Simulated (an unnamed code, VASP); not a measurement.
# One calculation of Ta2N, two programs

```
Ta N
1.0
     2.97627    0.00000    0.00000
    -1.48813    2.57752    0.00000
     0.00000    0.00000    4.95399
Ta N
2 1
Direct
  0.66667 0.33333 0.74637
  0.33333 0.66667 0.25363
  0.00000 0.00000 0.00000
```

Alike in both runs: task single point; functional PBEsol; k mesh 18 × 18 × 10; occupations gaussian, width 0.15 eV; no spin polarisation.

|  | VASP | unnamed code |
| --- | --- | --- |
| version | VASP 6.6.1 | unnamed code |
| potentials or method | VASP PAW PBE potentials, release 64 (Ta_pv, N) | scalar-relativistic, plane waves, PAW |
| plane-wave cutoff (eV) | 520 | 520 |
| valence electrons in the cell | 27 | 31 |

The unnamed code gave:

* gap on the k mesh at the Fermi level (eV): none
* pressure (GPa): 13.9
* traceless stress, the component that is largest in VASP (GPa): -9.08
* rms of the force components (eV/Å): 0.377

**Question.** What did VASP give for the same quantities?

**Answer.** gap on the k mesh at the Fermi level (eV): none; pressure (GPa): 14.6; traceless stress, the component that is largest in VASP (GPa): -9.14; rms of the force components (eV/Å): 0.406.

VASP's potentials were made for PBE, not for PBEsol, and the unnamed code warns of the same on its side. Atom by atom the forces differ by 0.029 eV/Å (rms over components). A gap of «none» marks a metal or a gap that the smearing closes. VASP's potentials hold 27 valence electrons a cell and the unnamed code's 31, so a difference there can come from the potentials and not from the codes.

Neither program's run includes spin-orbit coupling.

Cost of the runs:

- unnamed code: 4.3 s of wall time on 2 threads of an Intel Xeon 6975P-C (Granite Rapids), started by `dft run input.yaml --threads 2 --pin off --max-ram 4096MiB --backend cpu --events-out ev --progress --plain --runs-dir out`.

Each run was timed once on a host shared with other jobs, which can slow it. A time includes anything else that the run computed. The unnamed code was a development build. These times show the scale of the cost.
